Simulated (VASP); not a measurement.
Runs of VASP 6.6.1 on ZrO2. The structure is that of space group Fm-3m (No. 225), or close to it. The cells are those of the table. 

```tsv
task	cell	smearing	gap on the mesh (eV)	pressure (GPa)
single point	a = 3.593 Å, angles 60.0°, 3 atoms	gaussian 0.01 eV	3.37	5.1
relaxation of cell and atoms	relaxed to 11 GPa from a = 3.593 Å, angles 60.0°, 3 atoms	gaussian 0.01 eV	3.43	11.0
relaxation of cell and atoms	relaxed to 22 GPa from a = 3.567 Å, angles 60.0°, 3 atoms	gaussian 0.01 eV	3.53	22.0
single point	a = 3.567 Å, angles 60.0°, 3 atoms	gaussian 0.01 eV	3.43	11.1
single point	a = 3.641 Å, angles 60.0°, 3 atoms	gaussian 0.01 eV	(a)	(b)
single point	a = 3.617 Å, angles 60.0°, 3 atoms	gaussian 0.02 eV	3.31	0.1
relaxation of cell and atoms	relaxed to 5 GPa from a = 3.617 Å, angles 60.0°, 3 atoms	gaussian 0.01 eV	3.37	5.0
single point	a = 3.524 Å, angles 60.0°, 3 atoms	gaussian 0.01 eV	3.53	22.1
```

Alike in all rows: level PBE; potentials or basis VASP PAW PBE potentials, release 64 (Zr_sv, O); no spin polarisation; k mesh 8 × 8 × 8; cutoff (eV) 600.

Question: Estimate the missing entries.

Answer: (a) 3.26; (b) -4.4.

Caveats: the cell stands under pressure (at least some runs); the cell is relaxed towards a set pressure, so the run minimises the enthalpy, not the energy (at least some runs); the cell stands under tension (at least some runs).

A k mesh can miss the band edges, and the runs leave out spin-orbit coupling on Zr.

Wall time of the runs with 3 atoms in the input: PBE single point (5 runs), 23 to 35 s each; PBE cell relaxation (3 runs), 95 s to 1.7 min each. They ran on one MPI rank of Intel Xeon 8259CL. Launch command: `mpirun -np 1 vasp_std > vasp.out`. The times give a sense of scale, and aren't a controlled comparison. The hosts were shared, so the times are rough.
